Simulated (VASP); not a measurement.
Si (a cell with a defect), 63 atoms in the cell. The cell holds a defect, 63 atoms: a = 10.860 Å, b = 10.860 Å, c = 10.860 Å, α = 90.00°, β = 90.00°, γ = 90.00°. 

```yaml
Program: VASP 6.6.1
Task: relaxation of the atoms
Functional: PBE
Dispersion: D3(BJ)
Potentials_or_basis: VASP PAW PBE potentials, release 64 (Si)
Cutoff: 520 eV
k_mesh: 1 × 1 × 1
Occupations: fermi-dirac, width 0.02 eV
Spin: no spin polarisation
Dipole_correction: no
Charge: 2
Further_INCAR_settings: LREAL = Auto; ALGO = Normal; EDIFF = 1e-06; IBRION = 2; EDIFFG = -0.03; NSW = 80; NELECT = 250.0
```

Potentials or basis: VASP PAW PBE potentials, release 64 (Si).

Run with:

```console
$ cat potpaw_PBE.64/Si/POTCAR > POTCAR
$ mpirun -np 4 vasp_gam > vasp.out
```

Hardware: 4 MPI ranks on Oxide Virtual Turin-like Processor, on a shared host.

**Question.** How long does it take, and how much memory?

**Answer.** Wall time 5.1 min on 4 MPI ranks on Oxide Virtual Turin-like Processor, on a shared host, peak memory 0.39 GiB a rank. Counts: scf iterations 39, k points 1, ion steps 5.
